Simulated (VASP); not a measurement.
# InSb (Imm2) in VASP: a series of runs

InSb is run at these levels: PBEsol; tasks: single point.

Program: VASP 6.6.1. These are calculated values, not measurements. Logs are shortened: lines on timing, memory, paths and dates and some standing lists are left out, and cuts for length are marked.

## 1. The cell of the first run

Symmetry: Imm2, No. 44, orthorhombic system. The conventional cell has a = 4.572 Å, b = 4.572 Å, c = 6.466 Å, α = 90.00°, β = 90.00°, γ = 90.00°. In (site symmetry mm2) has 4 Sb at 2.64 to 2.98 Å within 3.5 Å. Sb (site symmetry mm2) has 4 In at 2.64 to 2.98 Å within 3.5 Å.

## 2. Single point, PBEsol

Input file INCAR:

```
SYSTEM = InSb
ALGO     = Normal         ! electronic algorithm
EDIFF    = 1E-6           ! SCF threshold, eV
ENCUT    = 500            ! plane-wave cutoff, eV
GGA      = PS             ! functional
GGA_COMPAT= .FALSE.      
ISIF     = 2              ! what is computed and relaxed
ISMEAR   = 0              ! smearing method
LASPH    = .TRUE.         ! aspherical terms in the spheres
LCHARG   = .FALSE.        ! write CHGCAR
LREAL    = .FALSE.        ! projectors in reciprocal space
LWAVE    = .FALSE.        ! write WAVECAR
NBANDS   = 16             ! bands
NELM     = 120            ! most SCF steps
PREC     = Accurate       ! precision mode
SIGMA    = 0.15           ! smearing width, eV
```

Input file KPOINTS:

```
k-points
0
G
  12 12 12
  0 0 0
```

Input file POSCAR:

```
InSb
1.0
    0.0000000000      3.2330727344      3.2330727344
    3.2330727344      0.0000000000      3.2330727344
    3.2330727344      3.2330727344      0.0000000000
In Sb
1 1
Direct
   -0.0239254129      0.0239254129     -0.0239254129
    0.7725613342      0.7274386658      0.7725613342
```

Potentials or basis: VASP PAW PBE potentials, release 64 (In_d, Sb).

The run is started by

```bash
$ cat potpaw_PBE.64/In_d/POTCAR potpaw_PBE.64/Sb/POTCAR > POTCAR
$ mpirun -np 1 vasp_std > vasp.out
```

OUTCAR:

```text
SYSTEM = InSb
   EDIFF = 1E-6
   ENCUT = 500
   GGA = PS
   ISIF = 2
   ISMEAR = 0
   LASPH = .TRUE.
   LREAL = .FALSE.
   NELM = 120
   PREC = Accurate

 ion  position               nearest neighbor table
   1  0.976  0.024  0.976-   2 2.64   2 2.64   2 2.98   2 2.98
   2  0.773  0.727  0.773-   1 2.64   1 2.64   1 2.98   1 2.98

  LATTYP: Found a face centered cubic cell.
 ALAT       =     6.4661454688

  Lattice vectors:

 A1 = (   0.0000000000,   3.2330727344,   3.2330727344)
 A2 = (   3.2330727344,   0.0000000000,   3.2330727344)
 A3 = (   3.2330727344,   3.2330727344,   0.0000000000)

Analysis of symmetry for initial positions (statically):
=====================================================================
 Subroutine PRICEL returns:
 Original cell was already a primitive cell.

 Routine SETGRP: Setting up the symmetry group for a
 face centered cubic supercell.

 Subroutine GETGRP returns: Found  4 space group operations
 (whereof  4 operations were pure point group operations)
 out of a pool of 48 trial point group operations.

The static configuration has the point symmetry C_2v.

Analysis of symmetry for dynamics (positions and initial velocities):
=====================================================================
 Subroutine PRICEL returns:
 Original cell was already a primitive cell.

 Routine SETGRP: Setting up the symmetry group for a
 face centered cubic supercell.

 Subroutine GETGRP returns: Found  4 space group operations
 (whereof  4 operations were pure point group operations)
 out of a pool of 48 trial point group operations.

The dynamic configuration has the point symmetry C_2v.

 Subroutine INISYM returns: Found  4 space group operations
 (whereof  4 operations are pure point group operations),
 and found     1 'primitive' translations

----------------------------------------------------------------------------------------

                                     Primitive cell

  volume of cell :      67.5891

  direct lattice vectors                    reciprocal lattice vectors
     0.000000000  3.233072734  3.233072734    -0.154651640  0.154651640  0.154651640
     3.233072734  0.000000000  3.233072734     0.154651640 -0.154651640  0.154651640
     3.233072734  3.233072734  0.000000000     0.154651640  0.154651640 -0.154651640

  length of vectors
     4.572255309  4.572255309  4.572255309     0.267864498  0.267864498  0.267864498

  position of ions in fractional coordinates (direct lattice)
     0.976074587  0.023925413  0.976074587
     0.772561334  0.727438666  0.772561334

  ion indices of the primitive-cell ions
   primitive index   ion index
                 1           1
                 2           2

----------------------------------------------------------------------------------------

 KPOINTS: k-points

Automatic generation of k-mesh.
 Grid dimensions read from file:
 generate k-points for:   12   12   12

 Generating k-lattice:

  Cartesian coordinates                     Fractional coordinates (reciprocal lattice)
    -0.012887637  0.012887637  0.012887637     0.083333333  0.000000000  0.000000000
     0.012887637 -0.012887637  0.012887637     0.000000000  0.083333333  0.000000000
     0.012887637  0.012887637 -0.012887637     0.000000000  0.000000000  0.083333333

  Length of vectors
     0.022322041  0.022322041  0.022322041

  Shift w.r.t. Gamma in fractional coordinates (k-lattice)
     0.000000000  0.000000000  0.000000000

 Subroutine IBZKPT returns following result:
 ===========================================

 Found    280 irreducible k-points:

 Following reciprocal coordinates:
            Coordinates               Weight
  0.000000  0.000000  0.000000      1.000000
  0.083333  0.000000  0.000000      4.000000
  0.000000  0.083333  0.000000      4.000000
  0.166667  0.000000  0.000000      4.000000
  0.000000  0.166667  0.000000      4.000000
  0.250000  0.000000  0.000000      4.000000
[... 16 lines left out ...]
  0.250000  0.166667  0.250000      4.000000
  0.333333  0.083333  0.000000      8.000000
 [... further k-points ...]
   k-points           NKPTS =    280   k-points in BZ     NKDIM =    280   number of bands    NBANDS=     16
   number of dos      NEDOS =    301   number of ions     NIONS =      2
   total plane-waves  NPLWV =  46656
   dimension x,y,z NGX =    36 NGY =   36 NGZ =   36
   dimension x,y,z NGXF=    72 NGYF=   72 NGZF=   72
   ions per type =               1   1
   NGX,Y,Z   is equivalent  to a cutoff of  13.09, 13.09, 13.09 a.u.
   NGXF,Y,Z  is equivalent  to a cutoff of  26.18, 26.18, 26.18 a.u.
 SYSTEM =  InSb
   PREC   = accura    normal or accurate (medium, high low for compatibility)
   ISTART =      0    job   : 0-new  1-cont  2-samecut
   ICHARG =      2    charge: 1-file 2-atom 10-const
   ISPIN  =      1    spin polarized calculation?
   LNONCOLLINEAR =      F non collinear calculations
   LSORBIT =      F    spin-orbit coupling
   LASPH  =      T    aspherical Exc in radial PAW
   ENCUT  =  500.0 eV  36.75 Ry    6.06 a.u.   8.34  8.34  8.34*2*pi/ulx,y,z
   NELM   =    120;   NELMIN=  2; NELMDL= -5     # of ELM steps
   EDIFF  = 0.1E-05   stopping-criterion for ELM
   LREAL  =      F    real-space projection
   EDIFFG = 0.1E-04   stopping-criterion for IOM
   NSW    =      0    number of steps for IOM
   IBRION =     -1    ionic relax: 0-MD 1-quasi-New 2-CG
   NFREE  =      0    steps in history (QN), initial steepest desc. (CG)
   ISIF   =      2    stress and relaxation
   ISYM   =      2    0-nonsym 1-usesym 2-fastsym
   POTIM  = 0.5000    time-step for ionic-motion
   TEBEG  =    0.0;   TEEND  =   0.0 temperature during run
   PSTRESS=    0.0 pullay stress
   NELECT =      18.0000    total number of electrons
   NUPDOWN=      -1.0000    fix difference up-down
   EMIN   =  10.00;   EMAX   =-10.00  energy-range for DOS
   EFERMI =   0.00;   METHOD = LEGACY
   ISMEAR =     0;   SIGMA  =   0.15  broadening in eV -4-tet -1-fermi 0-gaus
   EFERMI_NEDOS =   21; number of points for ismear=-14 and -15
   IALGO  =     38    algorithm
   IMIX   =      4    mixing-type and parameters
     AMIX     =   0.40;   BMIX     =  1.00
     AMIX_MAG =   1.60;   BMIX_MAG =  1.00
  volume/ion in A,a.u.               =      33.79       228.06
  Fermi-wavevector in a.u.,A,eV,Ry     =   1.053271  1.990394 15.094033  1.109380
  Thomas-Fermi vector in A             =   2.188386
   LORBIT       =      0    0 simple, 1 ext, 2 COOP (PROOUT), +10 PAW based schemes
   GGA     = PS    functional components
   LHFCALC =     F    Hartree Fock is set to
   AEXX    =    0.0000 exact exchange contribution
   IVDW    =     0    specifies the selected vdW correction
   LEPSILON=     F    determine dielectric tensor
   LRPA    =     F    only Hartree local field effects (RPA)
 non-spin polarized calculation
 Gauss-broadening in eV      SIGMA  =   0.15
  energy-cutoff  :      500.00
  volume of cell :       67.59
 maximum number of plane-waves:      1736
 NGX is ok and might be reduce to    36
   NGX = 17   NGY = 17   NGZ = 17

 number of electron      18.0000001 magnetization

 Free energy of the ion-electron system (eV)
  ---------------------------------------------------
  ext. energy  EPLUGINS =         0.00000000
  ---------------------------------------------------
  free energy    TOTEN  =        -7.38682619 eV

  energy without entropy =       -7.38580079  energy(sigma->0) =       -7.38631349

 E-fermi :   5.3161     XC(G=0):  -8.8990

 val. band max:        5.2477682756   @ k =   0.4167   0.0000   0.0000
 cond. band min:       5.3563632092   @ k =   0.0000   0.0833   0.0000
 fundamental gap:      0.1085949335
 Fermi energy:         5.3160855998

 k-point     1 :       0.0000    0.0000    0.0000
  band No.  band energies     occupation
      1      -9.7059      2.00000
      2      -9.6952      2.00000
      3      -9.5892      2.00000
      4      -9.5540      2.00000
      5      -9.5410      2.00000
      6      -5.7778      2.00000
[... 8 lines left out ...]
     15      13.2631      0.00000
     16      13.3155      0.00000

 k-point     2 :       0.0833    0.0000    0.0000
  band No.  band energies     occupation
      1      -9.7081      2.00000
      2      -9.6938      2.00000
      3      -9.5896      2.00000
      4      -9.5541      2.00000
      5      -9.5408      2.00000
      6      -5.7187      2.00000
[... 8 lines left out ...]
     15      12.7671      0.00000
     16      12.8298      0.00000

 k-point     3 :       0.0000    0.0833    0.0000
  band No.  band energies     occupation
      1      -9.7100      2.00000
      2      -9.6897      2.00000
      3      -9.5880      2.00000
      4      -9.5542      2.00000
      5      -9.5416      2.00000
      6      -5.7125      2.00000
[... 8 lines left out ...]
     15      12.5971      0.00000
     16      12.7347      0.00000

 k-point     4 :       0.1667    0.0000    0.0000
  band No.  band energies     occupation
      1      -9.7142      2.00000
      2      -9.6897      2.00000
      3      -9.5904      2.00000
      4      -9.5542      2.00000
      5      -9.5397      2.00000
      6      -5.5470      2.00000
[... 8 lines left out ...]
     15      12.3767      0.00000
     16      12.4656      0.00000

 k-point     5 :       0.0000    0.1667    0.0000
  band No.  band energies     occupation
      1      -9.7170      2.00000
      2      -9.6784      2.00000
      3      -9.5849      2.00000
      4      -9.5542      2.00000
      5      -9.5429      2.00000
      6      -5.5198      2.00000
[... 8 lines left out ...]
     15      12.1928      0.00000
     16      12.2624      0.00000

 k-point     6 :       0.2500    0.0000    0.0000
  band No.  band energies     occupation
      1      -9.7228      2.00000
      2      -9.6844      2.00000
      3      -9.5916      2.00000
      4      -9.5541      2.00000
      5      -9.5377      2.00000
      6      -5.2823      2.00000
[... 8 lines left out ...]
     15      12.3159      0.00000
     16      12.5111      0.00000
[... 267 lines left out ...]
 k-point    21 :       0.0000    0.2500    0.0833
  band No.  band energies     occupation
      1      -9.7230      2.00000
      2      -9.6642      2.00000
      3      -9.5834      2.00000
      4      -9.5556      2.00000
      5      -9.5430      2.00000
      6      -5.2705      2.00000
[... 8 lines left out ...]
     15      12.3182      0.00000
     16      12.6663      0.00000

 k-point    22 :       0.0833    0.0000    0.2500
  band No.  band energies     occupation
      1      -9.7276      2.00000
      2      -9.6831      2.00000
      3      -9.5845      2.00000
      4      -9.5525      2.00000
      5      -9.5412      2.00000
      6      -5.3167      2.00000
[... 8 lines left out ...]
     15      12.1254      0.00000
     16      12.9005      0.00000

 k-point    23 :       0.2500    0.1667    0.2500
  band No.  band energies     occupation
      1      -9.7261      2.00000
      2      -9.6758      2.00000
      3      -9.5798      2.00000
      4      -9.5514      2.00000
      5      -9.5453      2.00000
      6      -5.2839      2.00000
[... 8 lines left out ...]
     15      12.6313      0.00000
     16      12.7924      0.00000

 k-point    24 :       0.3333    0.0833    0.0000
  band No.  band energies     occupation
      1      -9.7272      2.00000
      2      -9.6791      2.00000
      3      -9.5929      2.00000
      4      -9.5557      2.00000
      5      -9.5352      2.00000
      6      -5.0271      2.00000
[... 8 lines left out ...]
     15      12.5922      0.00000
     16      13.4498      0.00000

 [... further k-points ...]

------------------------ aborting loop because EDIFF is reached ----------------------------------------

  FORCE on cell =-STRESS in cart. coord.  units (eV):
  Direction    XX          YY          ZZ          XY          YZ          ZX
  --------------------------------------------------------------------------------------
  -------------------------------------------------------------------------------------
  Total        1.3860795      0.5201506      1.3860795      0.0000000      0.0000000      2.5045323
  in kB       32.8565758     12.3300060     32.8565758      0.0000000      0.0000000     59.3691445
  external PRESSURE =      26.0143858 kB  Pullay stress =       0.0000000 kB

 VOLUME and BASIS-vectors are now :
 -----------------------------------------------------------------------------
  energy-cutoff  :      500.00
  volume of cell :       67.59
      direct lattice vectors                 reciprocal lattice vectors
     0.000000000  3.233072734  3.233072734    -0.154651640  0.154651640  0.154651640
     3.233072734  0.000000000  3.233072734     0.154651640 -0.154651640  0.154651640
     3.233072734  3.233072734  0.000000000     0.154651640  0.154651640 -0.154651640

 POSITION                                       TOTAL-FORCE (eV/Angst)
 -----------------------------------------------------------------------------------
      3.23307      6.31144      3.23307         0.000000      1.987661      0.000000
      4.84961      4.99549      4.84961         0.000000     -1.987661      0.000000
 -----------------------------------------------------------------------------------
    total drift:                               -0.000000      0.000762     -0.000000

  FREE ENERGIE OF THE ION-ELECTRON SYSTEM (eV)
  ---------------------------------------------------
  free  energy   TOTEN  =        -7.3868261895 eV

  energy  without entropy=       -7.3858007888  energy(sigma->0) =       -7.38631349
```

It took 3.4 min on 1 thread of Intel Xeon 6975P-C, shared host; peak memory 0.44 GiB.

What came out:

```yaml
Free_energy: -7.3868 eV
Pressure: 2.6 GPa
Largest_force: 1.988 eV/Å
Band_gap_on_the_k_mesh: zero (band 9 reaches 5.41 eV, above the bottom of band 10 at 5.20 eV)
```

Forces on the atoms (eV/Å):
```
In   0.000  1.988  0.000
Sb   0.000 -1.988  0.000
```

Levels at points of the mesh, in eV from the Fermi level:
| k point | band 5 | band 6 | band 7 | band 8 | band 9 | band 10 | band 11 | band 12 | band 13 | band 14 |
| --- | --- | --- | --- | --- | --- | --- | --- | --- | --- | --- |
| (0.00, 0.00, 0.00) | -14.86 | -11.09 | -1.03 | -0.53 | -0.14 | 0.15 | 2.38 | 2.55 | 3.26 | 5.22 |
| (0.50, 0.00, 0.00) | -14.85 | -9.89 | -5.46 | -1.85 | -0.83 | -0.11 | 2.68 | 4.02 | 5.46 | 7.87 |
| (0.00, 0.50, 0.00) | -14.86 | -9.59 | -6.49 | -1.65 | -0.87 | 0.50 | 2.96 | 4.30 | 5.78 | 7.61 |
| (0.50, 0.50, 0.00) | -14.85 | -9.14 | -6.40 | -2.51 | -2.48 | 0.86 | 0.91 | 7.90 | 7.96 | 8.34 |
| (0.50, 0.00, 0.50) | -14.86 | -9.20 | -6.05 | -2.90 | -2.39 | 0.35 | 1.52 | 7.46 | 8.27 | 8.40 |

Caveat: the PAW data sets were made with another functional, which shifts forces and pressure a little; spin-orbit coupling is left out, which moves the levels of the heavy elements.

(Part 1 of 2 ends here.)
